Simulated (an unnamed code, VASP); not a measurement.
**Two plane-wave programs on Rb**

```xyz
1
Lattice="-2.8060 2.8322 2.8322 2.8060 -2.7798 2.7798 2.8060 2.7798 -2.7798" Properties=species:S:1:pos:R:3 pbc="T T T"
Rb    0.0000    0.0000    0.0000
```

Change from the starting cell: strain +0.0187 x Voigt [0, 0, 0, 1, 0, 0], atoms carried along.

Alike in both runs: task single point; functional LDA; k mesh 12 × 12 × 12; occupations gaussian, width 0.15 eV; no spin polarisation.

```csv
,VASP,unnamed code
version,VASP 6.6.1,unnamed code
potentials or method,"VASP PAW LDA potentials, release 64 (Rb_sv)","scalar-relativistic, plane waves, PAW"
plane-wave cutoff (eV),520,420
valence electrons in the cell,9,9
```

|  | VASP | unnamed code | unnamed code less VASP |
| --- | --- | --- | --- |
| gap on the k mesh at the Fermi level (eV) | none | none | - |
| pressure (GPa) | -0.4 | -0.4 | 0.00 |

LDA's correlation is that of Perdew and Zunger in VASP and of Perdew and Wang (1992) in the unnamed code. A gap of «none» marks a metal or a gap that the smearing closes.

Time and hardware:

- unnamed code: 13 s of wall time on 1 thread (processor not recorded), started by `dft run input.yaml --threads 1 --pin off --max-ram 1228MiB --backend cpu --events-out ev --progress --plain --runs-dir out`.

Each run was timed once on a host shared with other jobs, which can slow it. A time includes anything else that the run computed. The unnamed code was a development build. These times show the scale of the cost.
